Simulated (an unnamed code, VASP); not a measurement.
AgI in VASP and in the unnamed code

Contents of INCAR:

```
SYSTEM = AgI
ALGO     = Normal         ! electronic algorithm
EDIFF    = 1E-7           ! SCF threshold, eV
EDIFFG   = -0.005         ! ionic threshold
ENCUT    = 500            ! plane-wave cutoff, eV
GGA      = PS             ! functional
GGA_COMPAT= .FALSE.      
IBRION   = 2              ! ionic algorithm
ISIF     = 3              ! what is computed and relaxed
ISMEAR   = 0              ! smearing method
LASPH    = .TRUE.         ! aspherical terms in the spheres
LCHARG   = .FALSE.        ! write CHGCAR
LREAL    = .FALSE.        ! projectors in reciprocal space
LWAVE    = .FALSE.        ! write WAVECAR
NELM     = 120            ! most SCF steps
NELMIN   = 4            
NSW      = 100            ! ionic steps
PREC     = Accurate       ! precision mode
SIGMA    = 0.02           ! smearing width, eV
```

The input KPOINTS:

```
k-points
0
G
  8 8 8
  0 0 0
```

Contents of POSCAR:

```
AgI
1.0
   -2.3945800000      2.3945800000      3.1947730000
    2.3945800000     -2.3945800000      3.1947730000
    2.3945800000      2.3945800000     -3.1947730000
Ag I
1 1
Direct
    0.2500000000      0.7500000000      0.5000000000
    0.0000000000      0.0000000000      0.0000000000
```

Input for the unnamed code:

```yaml
crystal:
  lattice:
    - [-2.39458, 2.39458, 3.194773]
    - [2.39458, -2.39458, 3.194773]
    - [2.39458, 2.39458, -3.194773]
  atoms:
    - { symbol: Ag, position: [0.25, 0.75, 0.5] }
    - { symbol: I, position: [0.0, 0.0, 0.0] }
basis:
  ecutwfc: 420
kpoints:
  mp_grid: { grid: [8, 8, 8] }
hamiltonian:
  xc: pbesol
scf:
  occupations: { method: gaussian, width: 0.02 }
output:
  forces: true
  stress: true
  eigenvalues: true
relax:
  adjacent_minimum: "off"
  f_tol: 0.005
  max_steps: 80
  cell: { stress_tol: 0.05 }
```

Alike in both runs: task relaxation of cell and atoms; functional PBEsol; k mesh 8 × 8 × 8; occupations gaussian, width 0.02 eV; no spin polarisation.

|  | VASP | unnamed code |
| --- | --- | --- |
| version | VASP 6.6.1 | unnamed code |
| potentials or method | VASP PAW PBE potentials, release 64 (Ag, I), cutoff 500 eV | scalar-relativistic, plane waves, PAW |
| valence electrons in the cell | 18 | 36 |

```csv
,VASP,unnamed code,unnamed code less VASP
"gap on the k mesh at the Fermi level, each at its own relaxed structure (eV)",1.20,1.20,-0.004
relaxed volume (Å³/atom),33.49,33.54,+0.044
relaxed cell length with the largest relative difference (Å),4.559,4.562,+0.0023
```

VASP's potentials were made for PBE, not for PBEsol. VASP's potentials hold 18 valence electrons a cell and the unnamed code's 36, so a difference there can come from the potentials and not from the codes.

Neither program's run includes spin-orbit coupling.

Time and hardware:

- unnamed code: 14 s of wall time on 4 threads of an Intel Xeon 6975P-C (Granite Rapids), started by `dft run input.yaml --threads 4 --pin off --max-ram 9216MiB --backend cpu --events-out ev --progress --plain --runs-dir out`.

Each time is that of a single run on a host shared with other jobs, which can slow it. The unnamed code's time covers its whole relaxation, of 5 steps. The unnamed code was a development build. These times show the scale of the cost.
